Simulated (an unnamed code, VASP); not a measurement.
**Co in VASP and in the unnamed code**

```xyz
2
Lattice="2.4537 0.0000 0.0000 -1.2269 2.1250 0.0000 0.0000 0.0000 4.0084" Properties=species:S:1:pos:R:3 pbc="T T T"
Co    0.0000    1.4167    2.9668
Co    1.2269    0.7083    1.0416
```

Change from the starting cell: volume scaled by 0.96.

Alike in both runs: task single point; functional LDA; k mesh 12 × 12 × 7; occupations fermi-dirac, width 0.05 eV; collinear spin.

```csv
,VASP,unnamed code
version,VASP 6.6.1,unnamed code
potentials or method,"VASP PAW LDA potentials, release 64 (Co), cutoff 520 eV","all-electron LAPW, scalar-relativistic"
```

```tsv
	VASP	unnamed code	unnamed code less VASP
gap on the k mesh at the Fermi level (eV)	none	none	-
pressure (GPa)	-10.9	-10.1	+0.84
traceless stress, the component that is largest in VASP (GPa)	-1.82	-1.90	-0.079
rms of the force components (eV/Å)	0.318	0.318	+0.0003
net moment per atom (μB)	1.50	1.53	+0.028
size of the moment on the site where the two differ most (μB)	1.50	1.57	+0.072
```

LDA's correlation is that of Perdew and Zunger in VASP and of Perdew and Wang (1992) in the unnamed code. Site moments also hang on the region over which each program counts them. Atom by atom the forces differ by 0.000 eV/Å (rms over components). A gap of «none» marks a metal or a gap that the smearing closes. The unnamed code ran all-electron here, and VASP with PAW potentials.

Run times:

|  | VASP | unnamed code |
| --- | --- | --- |
| wall time | not given | 39 s |
| run on | 1 core | 2 threads |
| processor | AMD EPYC 7R13 (Zen 3) | Intel Xeon Platinum 8375C (Ice Lake) |
| launch command | `mpirun -np 1 vasp_std > vasp.out` | `dft run input.yaml --threads 2 --pin off --max-ram 6144MiB --backend cpu --events-out ev --progress --plain --runs-dir out` |

Each time is that of a single run on a host shared with other jobs, which can slow it. A time includes anything else that the run computed. The unnamed code was a development build.
